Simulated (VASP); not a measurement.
The system is GaSe2.

```xyz
3
Lattice="0.0000 3.6345 3.6345 3.6345 0.0000 3.6345 3.6345 3.6345 0.0000" Properties=species:S:1:pos:R:3 pbc="T T T"
Ga    0.0000    0.0000    0.0000
Se    5.4517    5.4517    5.4517
Se    1.8172    1.8172    1.8172
```

The cell was generated, and may not be a known phase.

| Property | Result |
| --- | --- |
| Program | VASP 6.6.1 |
| Task | relaxation of cell and atoms |
| Functional | PBE |
| Potentials or basis | VASP PAW PBE potentials, release 64 (Ga_d, Se) |
| Cutoff | 500 eV |
| k mesh | 4 × 4 × 4 |
| Occupations | gaussian, width 0.1 eV |
| Spin | no spin polarisation |

At the start: pressure -8.0 GPa; volume 32.01 Å³/atom.

Q: How do energy, volume and symmetry change on relaxing?

A: Over 4 steps the energy falls by 324.1 meV/atom and the volume is 22.94 Å³/atom (-28.3 %); space group Fm-3m (No. 225, to 0.1 Å) before and after.

The path:
```tsv
step	energy change (eV)	largest force (eV/Å)	pressure (GPa)	volume (Å³)
1	0.0000	0.0000	-7.98	96.02
2	-0.8774	0.0000	-4.21	75.53
3	-0.9713	0.0000	-0.54	69.58
4	-0.9724	0.0000	0.05	68.81
```

Final structure:
```
Ga Se
1.0
     0.00000    3.25241    3.25241
     3.25241    0.00000    3.25241
     3.25241    3.25241    0.00000
Ga Se
1 2
Direct
  0.00000 0.00000 0.00000
  0.75000 0.75000 0.75000
  0.25000 0.25000 0.25000
```

Caveat: the k points lie up to 0.42 Å⁻¹ apart in the final cell, too coarse for converged energies and pressures of a metal; the volume moved by over 15 % at a fixed basis, so the end points are rough; an odd number of electrons without spin polarisation forces a metal; a magnetic or distorted state may lie lower.

The PBE cell relaxation behind this (3 atoms in its input) took 93 s on one MPI rank of Intel Xeon 8481C. The command was `mpirun -np 1 vasp_std > vasp.out`. The host was shared, so the time is rough.
